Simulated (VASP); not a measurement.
# Zr6AlCo2 in VASP: single point with PBE

Aim: the single point of Zr6AlCo2 with PBE.

Everything below comes from runs of VASP 6.6.1. Logs are shortened: lines on timing, memory, paths and dates and some standing lists are left out, and cuts for length are marked.

### 1 The cell of the first run

The typed cell holds 9 atoms: a = 7.189 Å, b = 7.189 Å, c = 3.363 Å, α = 90.00°, β = 90.00°, γ = 120.00°.

### 2 Single point, PBE

INCAR

```
PREC     = Accurate       # precision mode
ENCUT    = 520            # plane-wave cutoff, eV
EDIFF    = 1E-7           # SCF threshold, eV
ISMEAR   = -1             # smearing method
SIGMA    = 0.1            # smearing width, eV
LREAL    = False          # projectors in reciprocal space
LASPH    = True           # aspherical terms in the spheres
NELM     = 80             # most SCF steps
ALGO     = Normal         # electronic algorithm
ISIF     = 2              # what is computed and relaxed
LWAVE    = False          # write WAVECAR
LCHARG   = False          # write CHGCAR
GGA      = PE             # functional
NBANDS   = 56             # bands
```

KPOINTS

```
Automatic mesh
0
Gamma
  6 6 10
```

POSCAR

```
Zr6AlCo2
1.0
    7.1886680000      0.0000000000      0.0000000000
   -3.5943340000      6.2255730000      0.0000000000
    0.0000000000      0.0000000000      3.3629040000
Co Zr Al
2 6 1
Direct
    0.3333000000      0.6667000000      0.5000000000
    0.6667000000      0.3333000000      0.5000000000
    0.5961000000      0.0000000000      0.0000000000
    0.4039000000      0.4039000000      0.0000000000
    0.0000000000      0.5961000000      0.0000000000
    0.2428000000      0.0000000000      0.5000000000
    0.7572000000      0.7572000000      0.5000000000
    0.0000000000      0.2428000000      0.5000000000
    0.0000000000      0.0000000000      0.0000000000
```

Potentials or basis: VASP PAW PBE potentials, release 64 (Co, Zr_sv, Al).

The run is started by

```sh
$ cat potpaw_PBE.64/Co/POTCAR potpaw_PBE.64/Zr_sv/POTCAR potpaw_PBE.64/Al/POTCAR > POTCAR
$ mpirun -np 1 vasp_std > vasp.out
```

OUTCAR:

```text
PREC = Accurate
   ENCUT = 520
   EDIFF = 1E-7
   ISMEAR = -1
   LREAL = False
   LASPH = True
   NELM = 80
   ISIF = 2
   GGA = PE

 ion  position               nearest neighbor table
   1  0.333  0.667  0.500-   5 2.76   5 2.76   3 2.76   3 2.76   4 2.76   4 2.76   6 2.78   8 2.78
                             7 2.78
   2  0.667  0.333  0.500-   3 2.76   3 2.76   5 2.76   5 2.76   4 2.76   4 2.76   8 2.78   6 2.78
                             7 2.78
   3  0.596  0.000  0.000-   2 2.76   2 2.76   1 2.76   1 2.76   9 2.90   8 3.04   7 3.04   7 3.04
                             8 3.04   6 3.05   6 3.05   4 3.79   5 3.79   4 3.79   5 3.79
   4  0.404  0.404  0.000-   2 2.76   2 2.76   1 2.76   1 2.76   9 2.90   8 3.04   8 3.04   6 3.04
                             6 3.04   7 3.05   7 3.05   5 3.79   5 3.79   3 3.79   3 3.79
   5  0.000  0.596  0.000-   1 2.76   1 2.76   2 2.76   2 2.76   9 2.90   7 3.04   7 3.04   6 3.04
                             6 3.04   8 3.05   8 3.05   4 3.79   4 3.79   3 3.79   3 3.79
   6  0.243  0.000  0.500-   9 2.42   9 2.42   1 2.78   2 2.78   7 3.02   8 3.02   4 3.04   4 3.04
                             5 3.04   5 3.04   3 3.05   3 3.05
   7  0.757  0.757  0.500-   9 2.42   9 2.42   1 2.78   2 2.78   6 3.02   8 3.02   5 3.04   5 3.04
                             3 3.04   3 3.04   4 3.05   4 3.05
   8  0.000  0.243  0.500-   9 2.42   9 2.42   2 2.78   1 2.78   6 3.02   7 3.02   4 3.04   4 3.04
                             3 3.04   3 3.04   5 3.05   5 3.05
   9  0.000  0.000  0.000-   6 2.42   6 2.42   8 2.42   7 2.42   7 2.42   8 2.42   3 2.90   4 2.90
                             5 2.90

  LATTYP: Found a hexagonal cell.
 ALAT       =     7.1886680000
 C/A-ratio  =     0.4678062751

  Lattice vectors:

 A1 = (   7.1886680000,   0.0000000000,   0.0000000000)
 A2 = (  -3.5943340000,   6.2255730000,   0.0000000000)
 A3 = (   0.0000000000,   0.0000000000,   3.3629040000)

Analysis of symmetry for initial positions (statically):
=====================================================================
 Subroutine PRICEL returns:
 Original cell was already a primitive cell.

 Routine SETGRP: Setting up the symmetry group for a
 hexagonal supercell.

 Subroutine GETGRP returns: Found  4 space group operations
 (whereof  4 operations were pure point group operations)
 out of a pool of 24 trial point group operations.

The static configuration has the point symmetry C_2v.

Analysis of symmetry for dynamics (positions and initial velocities):
=====================================================================
 Subroutine PRICEL returns:
 Original cell was already a primitive cell.

 Routine SETGRP: Setting up the symmetry group for a
 hexagonal supercell.

[... 124 lines left out ...]
   ISIF   =      2    stress and relaxation
   ISYM   =      2    0-nonsym 1-usesym 2-fastsym
   POTIM  = 0.5000    time-step for ionic-motion
   TEBEG  =    0.0;   TEEND  =   0.0 temperature during run
   PSTRESS=    0.0 pullay stress
   NELECT =      93.0000    total number of electrons
   NUPDOWN=      -1.0000    fix difference up-down
   EMIN   =  10.00;   EMAX   =-10.00  energy-range for DOS
   EFERMI =   0.00;   METHOD = LEGACY
   ISMEAR =    -1;   SIGMA  =   0.10  broadening in eV -4-tet -1-fermi 0-gaus
   EFERMI_NEDOS =   21; number of points for ismear=-14 and -15
   IALGO  =     38    algorithm
   IMIX   =      4    mixing-type and parameters
     AMIX     =   0.40;   BMIX     =  1.00
     AMIX_MAG =   1.60;   BMIX_MAG =  1.00
  volume/ion in A,a.u.               =      16.72       112.85
  Fermi-wavevector in a.u.,A,eV,Ry     =   1.394403  2.635040 26.454632  1.944361
  Thomas-Fermi vector in A             =   2.517956
   LORBIT       =      0    0 simple, 1 ext, 2 COOP (PROOUT), +10 PAW based schemes
   GGA     = PE    functional components
   LHFCALC =     F    Hartree Fock is set to
   AEXX    =    0.0000 exact exchange contribution
   IVDW    =     0    specifies the selected vdW correction
   LEPSILON=     F    determine dielectric tensor
   LRPA    =     F    only Hartree local field effects (RPA)
 non-spin polarized calculation
  energy-cutoff  :      520.00
  volume of cell :      150.50
 maximum number of plane-waves:      4116
 NGX is ok and might be reduce to    54
   NGX = 27   NGY = 27   NGZ = 13

 number of electron      93.0000017 magnetization

 Free energy of the ion-electron system (eV)
  ---------------------------------------------------
  ext. energy  EPLUGINS =         0.00000000
  ---------------------------------------------------
  free energy    TOTEN  =       -66.53267038 eV

  energy without entropy =      -66.17889933  energy(sigma->0) =      -66.35578485

 E-fermi :  10.6674     XC(G=0): -12.0687

 val. band max:       10.6632614600   @ k =   0.3333   0.0000   0.4000
 cond. band min:      10.6777776856   @ k =   0.3333   0.3333   0.5000
 fundamental gap:      0.0145162256
 Fermi energy:        10.6674229391

 k-point     1 :       0.0000    0.0000    0.0000
  band No.  band energies     occupation
      1     -37.7099      2.00000
      2     -37.6707      2.00000
      3     -37.6703      2.00000
      4     -37.1120      2.00000
      5     -37.0630      2.00000
      6     -37.0629      2.00000
[... 1405 lines left out ...]
     55      12.7523      0.00000
     56      12.9232      0.00000

 [... further k-points ...]
[... 5 lines left out ...]
  --------------------------------------------------------------------------------------
  -------------------------------------------------------------------------------------
  Total       21.3075008     21.3071883     29.6301203     -0.0002937      0.0000000      0.0000000
  in kB      226.8301966    226.8268695    315.4291103     -0.0031269      0.0000000      0.0000000
  external PRESSURE =     256.3620588 kB  Pullay stress =       0.0000000 kB

 VOLUME and BASIS-vectors are now :
 -----------------------------------------------------------------------------
  energy-cutoff  :      520.00
  volume of cell :      150.50
      direct lattice vectors                 reciprocal lattice vectors
     7.188668000  0.000000000  0.000000000     0.139107829  0.080313892  0.000000000
    -3.594334000  6.225573000  0.000000000     0.000000000  0.160627785  0.000000000
     0.000000000  0.000000000  3.362904000     0.000000000  0.000000000  0.297362042

 POSITION                                       TOTAL-FORCE (eV/Angst)
 -----------------------------------------------------------------------------------
     -0.00036      4.15059      1.68145         0.001558     -0.000983      0.000000
      3.59469      2.07498      1.68145        -0.001630      0.000857      0.000000
      4.28516      0.00000      0.00000        -1.160911     -0.000164      0.000000
      1.45175      2.51451      0.00000         0.580606      1.005639      0.000000
     -2.14258      3.71106      0.00000         0.580314     -1.005461      0.000000
      1.74541      0.00000      1.68145         4.354718      0.000550      0.000000
      2.72163      4.71400      1.68145        -2.177713     -3.771912      0.000000
     -0.87270      1.51157      1.68145        -2.176883      3.771574      0.000000
      0.00000      0.00000      0.00000        -0.000058     -0.000101      0.000000
 -----------------------------------------------------------------------------------
    total drift:                                0.000003     -0.000016     -0.000000

  FREE ENERGIE OF THE ION-ELECTRON SYSTEM (eV)
  ---------------------------------------------------
  free  energy   TOTEN  =       -66.5326703784 eV

  energy  without entropy=      -66.1788993315  energy(sigma->0) =      -66.35578485
```

OSZICAR:

```text
N       E                     dE             d eps       ncg     rms          rms(c)
DAV:   1     0.124689390329E+04    0.12469E+04   -0.43818E+04  8736   0.176E+03
DAV:   2     0.695009702029E+02   -0.11774E+04   -0.11457E+04  9776   0.532E+02
DAV:   3    -0.592492273947E+02   -0.12875E+03   -0.12030E+03 13352   0.163E+02
[... 14 lines left out ...]
DAV:  18    -0.665326708871E+02    0.57190E-05   -0.38660E-05 12920   0.356E-02    0.180E-02
DAV:  19    -0.665326716170E+02   -0.72987E-06   -0.53637E-06 11448   0.125E-02    0.137E-02
DAV:  20    -0.665326710452E+02    0.57184E-06   -0.48594E-07  9056   0.446E-03    0.112E-02
DAV:  21    -0.665326704403E+02    0.60484E-06   -0.82187E-07  9600   0.707E-03    0.314E-03
DAV:  22    -0.665326703784E+02    0.61911E-07   -0.90534E-08  6384   0.213E-03
   1 F= -.66532670E+02 E0= -.66355785E+02  d E =-.353771E+00
```

stdout:

```text
POSCAR found type information on POSCAR CoZrAl
 POSCAR found :  3 types and       9 ions
 scaLAPACK will be used
 LDA part: xc-table for (Slater+PW92), standard interpolation
 POSCAR, INCAR and KPOINTS ok, starting setup
 FFT: planning ... GRIDC
 FFT: planning ... GRID_SOFT
 FFT: planning ... GRID
 WAVECAR not read
 entering main loop
```

Run time: 22 min. Hardware: 1 thread of Oxide Virtual Turin-like, shared host; peak memory 0.61 GiB.

What came out:

- Free energy: -66.5327 eV
- Pressure: 25.6 GPa
- Largest force: 4.355 eV/Å
- Band gap on the k mesh: zero (an odd number of electrons rules out a gap without spin polarisation)

Forces in eV/Å, atoms in the order of the input:
```
Co   0.002 -0.001  0.000
Co  -0.002  0.001  0.000
Zr  -1.161  0.000  0.000
Zr   0.581  1.006  0.000
Zr   0.580 -1.005  0.000
Zr   4.355  0.001  0.000
Zr  -2.178 -3.772  0.000
Zr  -2.177  3.772  0.000
Al   0.000  0.000  0.000
```

Levels at points of the mesh, in eV from the Fermi level:
| k point | band 45 | band 46 | band 47 | band 48 | band 49 | band 50 |
| --- | --- | --- | --- | --- | --- | --- |
| (0.00, 0.00, 0.00) | -0.97 | 0.48 | 0.53 | 0.56 | 0.56 | 0.67 |
| (0.50, 0.00, 0.00) | -0.12 | 0.07 | 0.17 | 0.53 | 0.54 | 0.55 |
| (0.50, 0.50, 0.00) | -0.12 | 0.07 | 0.17 | 0.53 | 0.54 | 0.55 |
| (0.00, 0.00, 0.50) | -0.23 | -0.23 | -0.04 | 0.51 | 0.51 | 0.56 |
| (0.50, 0.00, 0.50) | -0.30 | -0.21 | -0.12 | 0.28 | 0.45 | 0.60 |
| (0.50, 0.50, 0.50) | -0.30 | -0.21 | -0.12 | 0.28 | 0.45 | 0.60 |

Caveat: the stress differs along the axes, from 23 to 32 GPa; the run has no spin polarisation; forces of over 1 eV/Å act on the atoms, so gaps and moduli don't describe the material at rest. Spin polarisation is off, so any magnetic state and its effect on volume and gap are missing.
